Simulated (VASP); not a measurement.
A run of VASP 6.6.1 is set up as follows.

File INCAR:

```
ALGO     = Normal         # electronic algorithm
DIPOL    = 0.5 0.5 0.426
EDIFF    = 1E-6           # SCF threshold, eV
ENCUT    = 400            # plane-wave cutoff, eV
GGA      = PE             # functional
GGA_COMPAT= F            
IDIPOL   = 3            
ISIF     = 2              # what is computed and relaxed
ISMEAR   = 0              # smearing method
IVDW     = 12             # dispersion correction
LASPH    = T              # aspherical terms in the spheres
LCHARG   = F              # write CHGCAR
LDIPOL   = T            
LREAL    = F              # projectors in reciprocal space
LWAVE    = F              # write WAVECAR
NBANDS   = 18             # bands
NELM     = 120            # most SCF steps
NELMDL   = -8           
PREC     = Accurate       # precision mode
SIGMA    = 0.04           # smearing width, eV
```

File KPOINTS:

```
k-points
0
Gamma
  12 12 1
```

Contents of POSCAR:

```
TaS2
1.0
    3.3434424726      0.0000000000      0.0000000000
   -1.6717212363      2.8955061174      0.0000000000
    0.0000000000      0.0000000000     21.3200000000
S Ta
2 1
Direct
    0.6666666667      0.3333333333      0.3530357280
    0.6666666667      0.3333333333      0.4990681038
    0.3333333333      0.6666666667      0.4260782717
```

Potentials or basis: VASP PAW PBE potentials, release 64 (S, Ta_pv).

Run with:

```sh
$ cat potpaw_PBE.64/S/POTCAR potpaw_PBE.64/Ta_pv/POTCAR > POTCAR
$ mpirun -np 1 vasp_std > vasp.out
```

Predict the largest force.

0.028 eV/Å.

Predict the dispersion energy per atom.

-0.283 eV.

What does it give for the band gap on the k mesh?

Zero (an odd number of electrons rules out a gap without spin polarisation).

Forces on the atoms (eV/Å):
```
S    0.000  0.000 -0.015
S    0.000  0.000  0.028
Ta   0.000  0.000 -0.013
```

Caveat: spin-orbit coupling is left out, which moves the levels of the heavy elements; an odd number of electrons without spin polarisation forces a metal; a magnetic or distorted state may lie lower.

The PBE+D3(BJ) single point behind this (3 atoms in its input) took 68 s (wall time) on one MPI rank of Intel Xeon 8481C. The host was shared with other jobs, which can slow a run.
